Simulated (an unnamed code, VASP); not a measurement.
**One calculation of Si2W, two programs**

Contents of INCAR:

```
SYSTEM = Si2W
  PREC = Accurate
  ENCUT = 520
  EDIFF = 1E-6
  ISMEAR = 0
  SIGMA = 0.15
  LREAL = .False.
  LASPH = .True.
  NELM = 60
  ALGO = Normal
  ISIF = 2
  LWAVE = .False.
  LCHARG = .False.
  NBANDS = 18
```

KPOINTS

```
Automatic mesh
0
Gamma
  20 20 20
  0 0 0
```

Contents of POSCAR:

```
Si2W
1.0
   -1.5567946912      1.5567946912      4.5564267021
    1.5567946912     -1.5567946912      4.5564267021
    1.5567946912      1.5567946912     -4.5564267021
Si W
2 1
Direct
    0.3346644983      0.3346644983      0.0000000000
    0.6653355017      0.6653355017      0.0000000000
    0.0000000000      0.0000000000      0.0000000000
```

Input for the unnamed code:

```yaml
crystal:
  lattice:
    - [-1.5567946912, 1.5567946912, 4.5564267021]
    - [1.5567946912, -1.5567946912, 4.5564267021]
    - [1.5567946912, 1.5567946912, -4.5564267021]
  atoms:
    - { symbol: Si, position: [0.3346644983, 0.3346644983, 0.0] }
    - { symbol: Si, position: [0.6653355017, 0.6653355017, 0.0] }
    - { symbol: W, position: [0.0, 0.0, 0.0] }
basis:
  ecutwfc: 420
kpoints:
  mp_grid: { grid: [20, 20, 20] }
hamiltonian:
  xc: lda
  pseudopotentials: { kind: paw, paw: { folder: soft_1 } }
scf:
  occupations: { method: gaussian, width: 0.15 }
output:
  forces: true
  stress: true
  eigenvalues: true
```

Alike in both runs: task single point; functional LDA; k mesh 20 × 20 × 20; occupations gaussian, width 0.15 eV; no spin polarisation.

|  | VASP | unnamed code |
| --- | --- | --- |
| version | VASP 6.6.1 | unnamed code |
| potentials or method | VASP PAW LDA potentials, release 64 (Si, W_sv) | scalar-relativistic, plane waves, PAW |
| plane-wave cutoff (eV) | 520 | 420 |
| valence electrons in the cell | 22 | 22 |

```csv
,VASP,unnamed code,unnamed code less VASP
gap on the k mesh at the Fermi level (eV),none,none,-
pressure (GPa),-17.3,-17.8,-0.48
"traceless stress, the component that is largest in VASP (GPa)",-26.56,-26.45,+0.103
rms of the force components (eV/Å),0.351,0.363,+0.0121
```

The unnamed code warns that its potentials were made for another functional, while VASP's fit it. LDA's correlation is that of Perdew and Zunger in VASP and of Perdew and Wang (1992) in the unnamed code. Atom by atom the forces differ by 0.012 eV/Å (rms over components). A gap of «none» marks a metal or a gap that the smearing closes.

Neither program's run includes spin-orbit coupling.

How long it took:

|  | unnamed code | VASP |
| --- | --- | --- |
| wall time | 18 s | not given |
| run on | 2 threads | 1 core |
| processor | Arm Neoverse N1 | Intel Xeon 8259CL |
| launch command | `dft run input.yaml --threads 2 --pin off --max-ram 4096MiB --backend cpu --events-out ev --progress --plain --runs-dir out` | `mpirun -np 1 vasp_std > vasp.out` |

Each time is that of a single run on a shared host, so it is rough. A run may also have computed things that aren't shown. The unnamed code was a development build. These times show the scale of the cost.
